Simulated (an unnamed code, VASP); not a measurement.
# SrTe: VASP beside the unnamed code

```xyz
2
Lattice="0.0000 3.3596 3.3596 3.3596 0.0000 3.3596 3.3596 3.3596 0.0000" Properties=species:S:1:pos:R:3 pbc="T T T"
Sr    0.0000    0.0000    0.0000
Te    3.3596    3.3596    3.3596
```

Alike in both runs: task single point; functional PBE; k mesh 8 × 8 × 8; occupations gaussian, width 0.02 eV; no spin polarisation.

|  | VASP | unnamed code |
| --- | --- | --- |
| version | VASP 6.6.1 | unnamed code |
| potentials or method | VASP PAW PBE potentials, release 64 (Sr_sv, Te) | scalar-relativistic, plane waves, PAW |
| plane-wave cutoff (eV) | 500 | 420 |
| valence electrons in the cell | 16 | 26 |

The unnamed code gave:

| Property | Result |
| --- | --- |
| gap on the k mesh at the Fermi level (eV) | 1.78 |
| least direct gap on the mesh (eV) | 2.50 |
| pressure (GPa) | 0.0 |

Problem. Which values does VASP return?

Solution. gap on the k mesh at the Fermi level (eV): 1.76; least direct gap on the mesh (eV): 2.48; pressure (GPa): 0.1.

VASP's potentials hold 16 valence electrons a cell and the unnamed code's 26, so a difference there can come from the potentials and not from the codes.

Neither program's run includes spin-orbit coupling.

Time and hardware:

- unnamed code: 1.9 s of wall time on 2 threads of an AMD EPYC 7R13 (Zen 3), started by `dft run input.yaml --threads 2 --pin off --max-ram 32768MiB --backend cpu --events-out ev --progress --plain --runs-dir out`.

Each run was timed once on a shared host, so it is rough. A time includes anything else that the run computed. The unnamed code was a development build. These times show the scale of the cost.
